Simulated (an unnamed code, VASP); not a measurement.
## Two plane-wave programs on MgSbC2O6

File INCAR:

```
SYSTEM = MgSbC2O6
ALGO = Normal
EDIFF = 1E-6
ENCUT = 600
GGA = PE
GGA_COMPAT = .False.
ISIF = 2
ISMEAR = -1
LASPH = .True.
LCHARG = .True.
LELF = .True.
LREAL = .False.
LVHAR = .True.
LWAVE = .False.
NBANDS = 36
NELM = 120
PREC = Accurate
SIGMA = 0.1
```

The input KPOINTS:

```
k-points
0
Gamma
  5 5 5
  0 0 0
```

Contents of POSCAR:

```
MgSbC2O6
1.0
    2.3983950000      4.1541380000      0.0000000000
   -2.3983950000      4.1541380000      0.0000000000
    0.0000000000     -2.7694250000      5.2352680000
Sb Mg C O
1 1 2 6
Direct
    0.0000000000      0.0000000000      0.0000000000
    0.5000000000      0.5000000000      0.5000000000
    0.2435000000      0.2435000000      0.7305000000
    0.7565000000      0.7565000000      0.2695000000
    0.7618000000      0.7662000000      0.8367000000
    0.3087000000      0.7618000000      0.8367000000
    0.7662000000      0.3087000000      0.8367000000
    0.2382000000      0.2338000000      0.1633000000
    0.6913000000      0.2382000000      0.1633000000
    0.2338000000      0.6913000000      0.1633000000
```

Input for the unnamed code:

```yaml
crystal:
  lattice:
    - [2.398395, 4.154138, 0.0]
    - [-2.398395, 4.154138, 0.0]
    - [0.0, -2.769425, 5.235268]
  atoms:
    - { symbol: Sb, position: [0.0, 0.0, 0.0] }
    - { symbol: Mg, position: [0.5, 0.5, 0.5] }
    - { symbol: C, position: [0.2435, 0.2435, 0.7305] }
    - { symbol: C, position: [0.7565, 0.7565, 0.2695] }
    - { symbol: O, position: [0.7618, 0.7662, 0.8367] }
    - { symbol: O, position: [0.3087, 0.7618, 0.8367] }
    - { symbol: O, position: [0.7662, 0.3087, 0.8367] }
    - { symbol: O, position: [0.2382, 0.2338, 0.1633] }
    - { symbol: O, position: [0.6913, 0.2382, 0.1633] }
    - { symbol: O, position: [0.2338, 0.6913, 0.1633] }
  symmetry: { tolerance: 0.0003 }
kpoints:
  mp_grid: { grid: [5, 5, 5], shift: [0, 0, 0] }
magnetization:
  spin_polarized: false
scf:
  occupations: { method: fermi_dirac }
hamiltonian:
  pseudopotentials: { kind: paw }
  xc: pbe
basis:
  ecutwfc: 420
output:
  forces: true
  stress: true
  eigenvalues: true
  write_density: true
  write_potential: true
  elf: true
  volumetric_format: npy
```

Alike in both runs: task single point; functional PBE; k mesh 5 × 5 × 5; no spin polarisation.

```csv
,VASP,unnamed code
version,VASP 6.6.1,unnamed code
potentials or method,"VASP PAW PBE potentials, release 64 (Sb, Mg, C, O)",PAW plane waves
plane-wave cutoff (eV),600,420
occupations,"fermi-dirac, width 0.1 eV",fermi-dirac
valence electrons in the cell,51,69
```

```tsv
	VASP	unnamed code	unnamed code less VASP
gap on the k mesh at the Fermi level (eV)	none	none	-
rms of the force components (eV/Å)	4.878	4.462	-0.4161
```

Atom by atom the forces differ by 0.437 eV/Å (rms over components). A gap of «none» marks a metal or a gap that the smearing closes. VASP's potentials hold 51 valence electrons a cell and the unnamed code's 69, so a difference there can come from the potentials and not from the codes. The unnamed code's warnings: structure snapped to symmetry.

Neither program's run includes spin-orbit coupling.

How long it took:

- unnamed code: 5.5 s of wall time on 1 thread of an Intel Xeon Platinum 8559C (Emerald Rapids), started by `dft run input.yaml --threads 1 --pin off --max-ram 2560MiB --backend cpu --events-out ev --progress --plain --runs-dir out`.

Each run was timed once on a shared host, so it is rough. A run may also have computed things that aren't shown. The unnamed code was a development build.
